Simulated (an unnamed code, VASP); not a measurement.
**Al3GaN4 in VASP and in the unnamed code**

```
Al Ga N
1.0
     4.52482   -0.16931    0.20479
    -0.16931    4.41762    0.24491
     0.20479    0.24491    4.15502
Al Ga N
3 1 4
Direct
  0.47826 0.54727 0.02969
  0.47983 0.97110 0.54463
  0.01915 0.52910 0.50505
  0.03392 0.98505 0.01964
  0.78565 0.74487 0.20739
  0.73692 0.22890 0.74162
  0.26398 0.74620 0.72996
  0.20229 0.24750 0.22201
```

Change from the starting cell: all atoms moved at random, sigma 0.15 Å a component, cell strained at random, sigma 0.06; relaxed back.

Alike in both runs: task relaxation of cell and atoms; functional PBEsol; k mesh 6 × 6 × 6; occupations gaussian, width 0.05 eV; no spin polarisation.

```csv
,VASP,unnamed code
version,VASP 6.6.1,unnamed code
potentials or method,"VASP PAW PBE potentials, release 64 (Al, Ga_d, N)","scalar-relativistic, plane waves, PAW"
plane-wave cutoff (eV),600,420
valence electrons in the cell,42,42
```

|  | VASP | unnamed code | unnamed code less VASP |
| --- | --- | --- | --- |
| gap on the k mesh at the Fermi level, each at its own relaxed structure (eV) | 3.31 | 3.32 | +0.004 |
| relaxed volume (Å³/atom) | 10.69 | 10.70 | +0.011 |
| relaxed length of the cell vector where the two differ most in proportion (Å) | 4.405 | 4.408 | +0.0025 |

VASP's potentials were made for PBE, not for PBEsol.

How long it took:

- unnamed code: 159 s of wall time on 2 threads of an Arm Neoverse V2, started by `dft run input.yaml --threads 2 --pin off --max-ram 5120MiB --backend cpu --events-out ev --progress --plain --runs-dir out`.

Each run was timed once on a host shared with other jobs, which can slow it. The unnamed code's time covers its whole relaxation, of 11 steps. The unnamed code was a development build.
